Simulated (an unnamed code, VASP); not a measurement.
**Two plane-wave programs on Cl**

```
Cl
1.0
     3.97904   -2.14716    0.00000
     3.97904    2.14716    0.00000
     0.00000    0.00000    8.36060
Cl
4
Direct
  0.11264 0.88736 0.10641
  0.61264 0.38736 0.39359
  0.88736 0.11264 0.89359
  0.38736 0.61264 0.60641
```

Alike in both runs: functional PBE; k mesh 8 × 8 × 4; occupations gaussian, width 0.02 eV; no spin polarisation.

The unnamed code relaxed the structure, and its values are those at the end. VASP's run is a single point on that final structure, the one shown.

|  | VASP | unnamed code |
| --- | --- | --- |
| version | VASP 6.6.1 | unnamed code |
| potentials or method | VASP PAW PBE potentials, release 64 (Cl) | scalar-relativistic, plane waves, PAW |
| plane-wave cutoff (eV) | 520 | 420 |
| valence electrons in the cell | 28 | 28 |

|  | VASP | unnamed code | unnamed code less VASP |
| --- | --- | --- | --- |
| gap on the k mesh at the Fermi level (eV) | 2.34 | 2.29 | -0.046 |
| least direct gap on the mesh (eV) | 2.34 | 2.29 | -0.046 |
| pressure (GPa) | -0.3 | 0.0 | +0.29 |
| rms of the force components (eV/Å) | 0.099 | 0.003 | -0.0965 |

With one functional, cell and mesh, what is left measures potentials, basis and numerics.

How long it took:

- unnamed code: 51 s of wall time on 1 thread of an Arm Neoverse V2, started by `dft run input.yaml --threads 1 --pin off --max-ram 2560MiB --backend cpu --events-out ev --progress --plain --runs-dir out`.

Each time is that of a single run on a shared host, so it is rough. The unnamed code's time covers its whole relaxation, of 7 steps. The unnamed code was a development build.
